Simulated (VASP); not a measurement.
Set up this calculation in VASP 6.6.1, as the native input.

```
Task                   : single point
Functional             : PBEsol
Potentials or basis    : VASP PAW PBE potentials, release 64 (Mo_sv, S)
Cutoff                 : 500 eV
k mesh                 : 12 × 12 × 4
Occupations            : gaussian, width 0.01 eV
Spin                   : no spin polarisation
Dipole correction      : no
Further INCAR settings : ALGO = Normal; EDIFF = 1e-06; NBANDS = 35
```

The structure of MoS2 lies in POSCAR:

```
MoS2
1.0
    3.1730194941      0.0000000000      0.0000000000
   -1.5865097470      2.7479154886      0.0000000000
    0.0000000000      0.0000000000     12.4359056939
Mo S
2 4
Direct
    0.3333333333      0.6666666667      0.2500000000
    0.6666666667      0.3333333333      0.7500000000
    0.3333333333      0.6666666667      0.6249005388
    0.6666666667      0.3333333333      0.1249005388
    0.3333333333      0.6666666667      0.8750994612
    0.6666666667      0.3333333333      0.3750994612
```

The input as run:

INCAR

```
PREC = Accurate
ENCUT = 500
EDIFF = 1E-6
ISMEAR = 0
SIGMA = 0.01
LREAL = False
LASPH = True
NELM = 120
ALGO = Normal
ISIF = 2
LWAVE = False
LCHARG = True
GGA = PS
LELF = True
LVHAR = True
NBANDS = 35
GGA_COMPAT = False
```

KPOINTS

```
regular mesh
0
Gamma
  12 12 4
```

Potentials or basis: VASP PAW PBE potentials, release 64 (Mo_sv, S).

Launch:

```sh
$ cat potpaw_PBE.64/Mo_sv/POTCAR potpaw_PBE.64/S/POTCAR > POTCAR
$ mpirun -np 1 vasp_std > vasp.out
```

Results of the run:

* Pressure: -2.5 GPa
* Largest force: 0.148 eV/Å
* Band gap on the k mesh: 0.91 eV (least direct gap 1.64 eV)

Caveat: the PAW data sets were made with another functional, which shifts forces and pressure a little; this functional lacks dispersion, which binds layers or chains, so the pressure and a relaxed spacing across them are unreliable.

Run time: 3.2 min on 1 thread of Intel(R) Xeon(R) Processor (Emerald Rapids), on a shared host, peak memory 0.32 GiB.
